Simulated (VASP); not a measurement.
Input of a VASP 6.6.1 run:

INCAR

```
SYSTEM = Cd2Ge
PREC = Accurate ; ENCUT = 500
EDIFF = 1E-6 ; ISMEAR = 0
SIGMA = 0.1 ; LREAL = .False.
LASPH = .True. ; NELM = 120
ALGO = Normal ; ISIF = 2
LWAVE = .False. ; LCHARG = .False.
GGA = PE ; NBANDS = 47
GGA_COMPAT = .False.
```

File KPOINTS:

```
Automatic mesh
0
Gamma
  8 8 6
  0 0 0
```

Contents of POSCAR:

```
Cd2Ge
1.0
    4.4426688969      0.0000000000      0.0000000000
    0.0000000000      4.4426688969      0.0000000000
    0.0000000000      0.0000000000      6.9825738748
Cd Ge
4 2
Direct
    0.0000000000      0.0000000000      0.0000000000
    0.5000000000      0.5000000000      0.0000000000
    0.5000000000      0.0000000000      0.6658607186
    0.0000000000      0.5000000000      0.3341392814
    0.5000000000      0.0000000000      0.2740449724
    0.0000000000      0.5000000000      0.7259550276
```

Potentials or basis: VASP PAW PBE potentials, release 64 (Cd, Ge_d).

The run is started by

```console
$ cat potpaw_PBE.64/Cd/POTCAR potpaw_PBE.64/Ge_d/POTCAR > POTCAR
$ mpirun -np 1 vasp_std > vasp.out
```

Problem. Predict the band gap on the k mesh.

Solution. Zero (bands 38 and 39 overlap by 2.85 eV).

Problem. Predict the largest force.

Solution. 0.007 eV/Å.

Problem. Estimate the pressure.

Solution. 0.2 GPa.

Forces on the atoms (eV/Å):
```
Cd   0.000  0.000  0.000
Cd   0.000  0.000  0.000
Cd   0.000  0.000  0.007
Cd   0.000  0.000 -0.007
Ge   0.000  0.000 -0.002
Ge   0.000  0.000  0.002
```

The PBE single point behind this (6 atoms in its input) took 4.6 min of wall time on one MPI rank of Intel Xeon 8481C. The host was shared, so the time is rough.
